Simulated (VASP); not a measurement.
A run of VASP 6.6.1 is set up as follows.

INCAR

```
SYSTEM = B3Pd
PREC     = Accurate       ! precision mode
ENCUT    = 500            ! plane-wave cutoff, eV
EDIFF    = 1E-6           ! SCF threshold, eV
ISMEAR   = 0              ! smearing method
SIGMA    = 0.2            ! smearing width, eV
LREAL    = .False.        ! projectors in reciprocal space
LASPH    = .True.         ! aspherical terms in the spheres
NELM     = 120            ! most SCF steps
ALGO     = Normal         ! electronic algorithm
ISIF     = 2              ! what is computed and relaxed
LWAVE    = .False.        ! write WAVECAR
LCHARG   = .False.        ! write CHGCAR
GGA      = PE             ! functional
NBANDS   = 29             ! bands
GGA_COMPAT= .False.
```

Contents of KPOINTS:

```
Automatic mesh
0
Gamma
  4 4 4
  0 0 0
```

Contents of POSCAR:

```
B3Pd
1.0
    3.5419164508      0.0000000000      0.0000000000
    0.0000000000      3.5419164508      0.0000000000
    0.0000000000      0.0000000000      6.2125714794
B Pd
6 2
Direct
    0.0000000000      0.5000000000      0.3625969857
    0.5000000000      0.0000000000      0.3625969857
    0.0000000000      0.5000000000      0.6374030143
    0.5000000000      0.0000000000      0.6374030143
    0.5000000000      0.5000000000      0.7368834680
    0.5000000000      0.5000000000      0.2631165320
    0.0000000000      0.5000000000      0.0000000000
    0.5000000000      0.0000000000      0.0000000000
```

Potentials or basis: VASP PAW PBE potentials, release 64 (B, Pd).

Run with:

```sh
$ cat potpaw_PBE.64/B/POTCAR potpaw_PBE.64/Pd/POTCAR > POTCAR
$ mpirun -np 1 vasp_std > vasp.out
```

Estimate the largest force.

0.032 eV/Å.

Predict the band gap on the k mesh.

zero (bands 19 and 20 overlap by 1.24 eV).

Predict the pressure.

0.1 GPa.

Stress tensor (GPa, compression positive):
```
-0.19  0.00  0.00
 0.00 -0.19  0.00
 0.00  0.00  0.83
```

Caveat: the k points lie up to 0.44 Å⁻¹ apart, too coarse for converged energies and pressures of a metal.

The PBE single point behind this (8 atoms in its input) took 65 s (wall time) on one MPI rank of Intel Xeon 8259CL. The host was shared, so the time is rough.
